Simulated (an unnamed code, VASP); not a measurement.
**One calculation of Ag, two programs**

```
Ag
1.0
     0.00000    2.01245    1.98181
     2.01245    0.00000    1.98181
     2.01245    2.01245    0.00000
Ag
1
Direct
  0.00000 0.00000 0.00000
```

Change from the starting cell: strain -0.015 along x and y, -0.030 along z, atoms carried along.

Alike in both runs: task single point; functional PBE; k mesh 20 × 20 × 20; occupations gaussian, width 0.15 eV; no spin polarisation.

```csv
,VASP,unnamed code
version,VASP 6.6.1,unnamed code
potentials or method,"VASP PAW PBE potentials, release 64 (Ag)","scalar-relativistic, plane waves, PAW"
plane-wave cutoff (eV),520,420
valence electrons in the cell,11,19
```

|  | VASP | unnamed code | unnamed code less VASP |
| --- | --- | --- | --- |
| gap on the k mesh at the Fermi level (eV) | none | none | - |
| pressure (GPa) | 12.9 | 13.1 | +0.26 |
| traceless stress, the component that is largest in VASP (GPa) | 0.47 | 0.48 | +0.005 |

A gap of «none» marks a metal or a gap that the smearing closes. VASP's potentials hold 11 valence electrons a cell and the unnamed code's 19, so a difference there can come from the potentials and not from the codes.

How long it took:

- unnamed code: 7 s of wall time on 1 thread of an Intel Xeon Platinum 8259CL (Skylake/Cascade Lake), started by `dft run input.yaml --threads 1 --pin off --max-ram 2560MiB --backend cpu --events-out ev --progress --plain --runs-dir out`.

Each time is that of a single run on a host shared with other jobs, which can slow it. A time includes anything else that the run computed. The unnamed code was a development build. These times show the scale of the cost.
